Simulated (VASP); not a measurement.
# MoWSeS3 (an interface model) in VASP: single point with LDA

Aim: the single point of MoWSeS3 (an interface model) with LDA.

Everything below comes from runs of VASP 6.6.1. Logs are shortened: lines on timing, memory, paths and dates and some standing lists are left out, and cuts for length are marked.

## (1) The cell of the first run

The cell holds layers of an interface, 6 atoms: a = 3.153 Å, b = 3.153 Å, c = 24.320 Å, α = 90.00°, β = 90.00°, γ = 120.00°.

## (2) Single point, LDA

Contents of INCAR:

```
PREC     = Accurate       # precision mode
ENCUT    = 400            # plane-wave cutoff, eV
EDIFF    = 1E-6           # SCF threshold, eV
ISMEAR   = 0              # smearing method
SIGMA    = 0.04           # smearing width, eV
LREAL    = F              # projectors in reciprocal space
LASPH    = T              # aspherical terms in the spheres
NELM     = 120            # most SCF steps
ALGO     = Normal         # electronic algorithm
ISIF     = 2              # what is computed and relaxed
LWAVE    = F              # write WAVECAR
LCHARG   = T              # write CHGCAR
LDIPOL   = T            
IDIPOL   = 3            
DIPOL    = 0.5 0.5 0.499
LELF     = T              # ELF
LVHAR    = T            
LVACPOTAV= T            
NBANDS   = 35             # bands
GGA_COMPAT= F            
NELMDL   = -8
```

Contents of KPOINTS:

```
regular mesh
0
Gamma
  12 12 1
```

Contents of POSCAR:

```
MoWSeS3
1.0
    3.1528442654      0.0000000000      0.0000000000
   -1.5764221327      2.7304432280      0.0000000000
    0.0000000000      0.0000000000     24.3200000000
S Mo W Se
3 1 1 1
Direct
    0.6666666667      0.3333333333      0.3105491090
    0.6666666667      0.3333333333      0.4373747384
    0.3333333333      0.6666666667      0.5577387248
    0.3333333333      0.6666666667      0.3738980755
    0.6666666667      0.3333333333      0.6211372690
    0.3333333333      0.6666666667      0.6914895832
```

Potentials or basis: VASP PAW LDA potentials, release 64 (S, Mo_sv, W_sv, Se).

Run with:

```bash
cat potpaw_LDA.64/S/POTCAR potpaw_LDA.64/Mo_sv/POTCAR potpaw_LDA.64/W_sv/POTCAR potpaw_LDA.64/Se/POTCAR > POTCAR
mpirun -np 1 vasp_std > vasp.out
```

OUTCAR:

```text
PREC = Accurate
   ENCUT = 400
   EDIFF = 1E-6
   ISMEAR = 0
   LREAL = F
   LASPH = T
   NELM = 120
   ISIF = 2
   NELMDL = -8

 ion  position               nearest neighbor table
   1  0.667  0.333  0.311-   4 2.38   4 2.38   4 2.38
   2  0.667  0.333  0.437-   4 2.39   4 2.39   4 2.39
   3  0.333  0.667  0.558-   5 2.39   5 2.39   5 2.39
   4  0.333  0.667  0.374-   1 2.38   1 2.38   1 2.38   2 2.39   2 2.39   2 2.39
   5  0.667  0.333  0.621-   3 2.39   3 2.39   3 2.39   6 2.50   6 2.50   6 2.50
   6  0.333  0.667  0.691-   5 2.50   5 2.50   5 2.50

  LATTYP: Found a hexagonal cell.
 ALAT       =     3.1528442654
 C/A-ratio  =     7.7136699287

  Lattice vectors:

 A1 = (   3.1528442654,   0.0000000000,   0.0000000000)
 A2 = (  -1.5764221327,   2.7304432280,   0.0000000000)
 A3 = (   0.0000000000,   0.0000000000,  24.3200000000)

Analysis of symmetry for initial positions (statically):
=====================================================================
 Subroutine PRICEL returns:
 Original cell was already a primitive cell.

 Routine SETGRP: Setting up the symmetry group for a
 hexagonal supercell.

 Subroutine GETGRP returns: Found  6 space group operations
 (whereof  6 operations were pure point group operations)
 out of a pool of 24 trial point group operations.

The static configuration has the point symmetry C_3v.

Analysis of symmetry for dynamics (positions and initial velocities):
=====================================================================
 Subroutine PRICEL returns:
 Original cell was already a primitive cell.

 Routine SETGRP: Setting up the symmetry group for a
 hexagonal supercell.

 Subroutine GETGRP returns: Found  6 space group operations
 (whereof  6 operations were pure point group operations)
 out of a pool of 24 trial point group operations.

The dynamic configuration has the point symmetry C_3v.

 Subroutine INISYM returns: Found  6 space group operations
 (whereof  6 operations are pure point group operations),
 and found     1 'primitive' translations

----------------------------------------------------------------------------------------

                                     Primitive cell

  volume of cell :     209.3627

  direct lattice vectors                    reciprocal lattice vectors
     3.152844265  0.000000000  0.000000000     0.317173928  0.183120453  0.000000000
    -1.576422133  2.730443228  0.000000000     0.000000000  0.366240905  0.000000000
     0.000000000  0.000000000 24.320000000     0.000000000  0.000000000  0.041118421

  length of vectors
     3.152844265  3.152844265 24.320000000     0.366240905  0.366240905  0.041118421

  position of ions in fractional coordinates (direct lattice)
     0.666666667  0.333333333  0.310549109
     0.666666667  0.333333333  0.437374738
     0.333333333  0.666666667  0.557738725
     0.333333333  0.666666667  0.373898076
     0.666666667  0.333333333  0.621137269
     0.333333333  0.666666667  0.691489583

  ion indices of the primitive-cell ions
   primitive index   ion index
                 1           1
                 2           2
                 3           3
                 4           4
                 5           5
                 6           6

----------------------------------------------------------------------------------------

 KPOINTS: regular mesh

Automatic generation of k-mesh.
 Grid dimensions read from file:
 generate k-points for:   12   12    1

 Generating k-lattice:

  Cartesian coordinates                     Fractional coordinates (reciprocal lattice)
     0.026431161  0.015260038  0.000000000     0.083333333  0.000000000  0.000000000
     0.000000000  0.030520075  0.000000000     0.000000000  0.083333333  0.000000000
     0.000000000  0.000000000  0.041118421     0.000000000  0.000000000  1.000000000

  Length of vectors
     0.030520075  0.030520075  0.041118421

  Shift w.r.t. Gamma in fractional coordinates (k-lattice)
     0.000000000  0.000000000  0.000000000

 Subroutine IBZKPT returns following result:
 ===========================================

 Found     19 irreducible k-points:

 Following reciprocal coordinates:
            Coordinates               Weight
  0.000000  0.000000  0.000000      1.000000
  0.083333  0.000000  0.000000      6.000000
  0.166667  0.000000  0.000000      6.000000
  0.250000  0.000000  0.000000      6.000000
  0.333333  0.000000  0.000000      6.000000
  0.416667 -0.000000  0.000000      6.000000
[... 11 lines left out ...]
  0.333333  0.250000  0.000000     12.000000
  0.333333  0.333333  0.000000      2.000000
   k-points           NKPTS =     19   k-points in BZ     NKDIM =     19   number of bands    NBANDS=     35
   number of dos      NEDOS =    301   number of ions     NIONS =      6
   total plane-waves  NPLWV =  92160
   dimension x,y,z NGX =    24 NGY =   24 NGZ =  160
   dimension x,y,z NGXF=    48 NGYF=   48 NGZF=  320
   ions per type =               3   1   1   1
   NGX,Y,Z   is equivalent  to a cutoff of  12.65, 12.65, 10.94 a.u.
   NGXF,Y,Z  is equivalent  to a cutoff of  25.31, 25.31, 21.87 a.u.
 SYSTEM =  unknown system
   PREC   = accura    normal or accurate (medium, high low for compatibility)
   ISTART =      0    job   : 0-new  1-cont  2-samecut
   ICHARG =      2    charge: 1-file 2-atom 10-const
   ISPIN  =      1    spin polarized calculation?
   LNONCOLLINEAR =      F non collinear calculations
   LSORBIT =      F    spin-orbit coupling
   LASPH  =      T    aspherical Exc in radial PAW
   ENCUT  =  400.0 eV  29.40 Ry    5.42 a.u.   5.14  5.14 39.66*2*pi/ulx,y,z
   NELM   =    120;   NELMIN=  2; NELMDL= -8     # of ELM steps
   EDIFF  = 0.1E-05   stopping-criterion for ELM
   LREAL  =      F    real-space projection
   EDIFFG = 0.1E-04   stopping-criterion for IOM
   NSW    =      0    number of steps for IOM
   IBRION =     -1    ionic relax: 0-MD 1-quasi-New 2-CG
   NFREE  =      0    steps in history (QN), initial steepest desc. (CG)
   ISIF   =      2    stress and relaxation
   ISYM   =      2    0-nonsym 1-usesym 2-fastsym
   POTIM  = 0.5000    time-step for ionic-motion
   TEBEG  =    0.0;   TEEND  =   0.0 temperature during run
   PSTRESS=    0.0 pullay stress
   NELECT =      52.0000    total number of electrons
   NUPDOWN=      -1.0000    fix difference up-down
   EMIN   =  10.00;   EMAX   =-10.00  energy-range for DOS
   EFERMI =   0.00;   METHOD = LEGACY
   ISMEAR =     0;   SIGMA  =   0.04  broadening in eV -4-tet -1-fermi 0-gaus
   EFERMI_NEDOS =   21; number of points for ismear=-14 and -15
   IALGO  =     38    algorithm
   IMIX   =      4    mixing-type and parameters
     AMIX     =   0.40;   BMIX     =  1.00
     AMIX_MAG =   1.60;   BMIX_MAG =  1.00
  volume/ion in A,a.u.               =      34.89       235.47
  Fermi-wavevector in a.u.,A,eV,Ry     =   1.029065  1.944651 14.408230  1.058975
  Thomas-Fermi vector in A             =   2.163094
   LORBIT       =      0    0 simple, 1 ext, 2 COOP (PROOUT), +10 PAW based schemes
   GGA     = CA    functional components
   LHFCALC =     F    Hartree Fock is set to
   AEXX    =    0.0000 exact exchange contribution
   IVDW    =     0    specifies the selected vdW correction
   LEPSILON=     F    determine dielectric tensor
   LRPA    =     F    only Hartree local field effects (RPA)
 non-spin polarized calculation
 Gauss-broadening in eV      SIGMA  =   0.04
  energy-cutoff  :      400.00
  volume of cell :      209.36
 maximum number of plane-waves:      3825
 NGX is ok and might be reduce to    24
   NGX = 11   NGY = 11   NGZ = 79

 dipolmoment           0.000000      0.000000      0.000025 electrons x Angstroem

 number of electron      51.9999996 magnetization

 dipolmoment           0.000000      0.000000     -0.034558 electrons x Angstroem

 Free energy of the ion-electron system (eV)
  ---------------------------------------------------
  ext. energy  EPLUGINS =         0.00000000
  ---------------------------------------------------
  free energy    TOTEN  =       -49.56562114 eV

  energy without entropy =      -49.56562114  energy(sigma->0) =      -49.56562114

 E-fermi :   1.6030     XC(G=0):  -6.1742

 val. band max:        1.2514094550   @ k =   0.0000   0.0000   0.0000
 cond. band min:       2.3228900231   @ k =   0.3333   0.3333   0.0000
 fundamental gap:      1.0714805681
 Fermi energy:         1.6029868671

 k-point     1 :       0.0000    0.0000    0.0000
  band No.  band energies     occupation
      1     -72.6249      2.00000
      2     -59.8315      2.00000
      3     -37.2105      2.00000
      4     -36.9679      2.00000
      5     -36.9679      2.00000
      6     -34.2059      2.00000
[... 27 lines left out ...]
     34       4.2561      0.00000
     35       5.4430      0.00000

 k-point     2 :       0.0833    0.0000    0.0000
  band No.  band energies     occupation
      1     -72.6236      2.00000
      2     -59.8285      2.00000
      3     -37.2057      2.00000
      4     -36.9938      2.00000
      5     -36.9738      2.00000
      6     -34.2001      2.00000
[... 27 lines left out ...]
     34       4.2650      0.00000
     35       5.6745      0.00000

 k-point     3 :       0.1667    0.0000    0.0000
  band No.  band energies     occupation
      1     -72.6199      2.00000
      2     -59.8204      2.00000
      3     -37.1924      2.00000
      4     -37.0641      2.00000
      5     -36.9902      2.00000
      6     -34.1844      2.00000
[... 27 lines left out ...]
     34       4.6810      0.00000
     35       6.1244      0.00000
[... 533 lines left out ...]
 k-point    18 :       0.3333    0.2500    0.0000
  band No.  band energies     occupation
      1     -72.6030      2.00000
      2     -59.7829      2.00000
      3     -37.2789      2.00000
      4     -37.1662      2.00000
      5     -37.1311      2.00000
      6     -34.3069      2.00000
[... 27 lines left out ...]
     34       6.1385      0.00000
     35       7.0009      0.00000

 k-point    19 :       0.3333    0.3333    0.0000
  band No.  band energies     occupation
      1     -72.6023      2.00000
      2     -59.7814      2.00000
      3     -37.2487      2.00000
      4     -37.2122      2.00000
      5     -37.1286      2.00000
      6     -34.2757      2.00000
[... 27 lines left out ...]
     34       6.4341      0.00000
     35       7.1164      0.00000

------------------------ aborting loop because EDIFF is reached ----------------------------------------

  FORCE on cell =-STRESS in cart. coord.  units (eV):
  Direction    XX          YY          ZZ          XY          YZ          ZX
  --------------------------------------------------------------------------------------
  -------------------------------------------------------------------------------------
  Total        0.2609170      0.2609170      0.2210443     -0.0000000     -0.0000000      0.0000000
  in kB        1.9967045      1.9967045      1.6915730     -0.0000000     -0.0000000      0.0000000
  external PRESSURE =       1.8949940 kB  Pullay stress =       0.0000000 kB

 VOLUME and BASIS-vectors are now :
 -----------------------------------------------------------------------------
  energy-cutoff  :      400.00
  volume of cell :      209.36
      direct lattice vectors                 reciprocal lattice vectors
     3.152844265  0.000000000  0.000000000     0.317173928  0.183120453  0.000000000
    -1.576422133  2.730443228  0.000000000     0.000000000  0.366240905  0.000000000
     0.000000000  0.000000000 24.320000000     0.000000000  0.000000000  0.041118421

 POSITION                                       TOTAL-FORCE (eV/Angst)
 -----------------------------------------------------------------------------------
      1.57642      0.91015      7.55255        -0.000000      0.000000     -0.021756
      1.57642      0.91015     10.63695        -0.000000      0.000000      0.018153
     -0.00000      1.82030     13.56421        -0.000000      0.000000     -0.048445
     -0.00000      1.82030      9.09320         0.000000     -0.000000      0.000037
      1.57642      0.91015     15.10606        -0.000000      0.000000     -0.056240
     -0.00000      1.82030     16.81703         0.000000     -0.000000      0.108252
 -----------------------------------------------------------------------------------
    total drift:                                0.000000     -0.000000      0.000344

  FREE ENERGIE OF THE ION-ELECTRON SYSTEM (eV)
  ---------------------------------------------------
  free  energy   TOTEN  =       -49.5656211431 eV

  energy  without entropy=      -49.5656211431  energy(sigma->0) =      -49.56562114

 vacuum level on the upper side and lower side of the slab         6.065         6.791
```

Run time: 3 min. Hardware: 1 thread of Intel Xeon 8481C, shared host; peak memory 0.3 GiB.

What came out:

| Quantity | Value |
| --- | --- |
| Free energy | -49.5656 eV |
| Largest force | 0.108 eV/Å |
| Band gap on the k mesh | 1.07 eV (least direct gap 1.55 eV) |

Forces in eV/Å, atoms in the order of the input:
```
S    0.000  0.000 -0.022
S    0.000  0.000  0.018
S    0.000  0.000 -0.048
Mo   0.000  0.000  0.000
W    0.000  0.000 -0.056
Se   0.000  0.000  0.108
```

Caveat: spin-orbit coupling is left out, which moves the levels of the heavy elements.
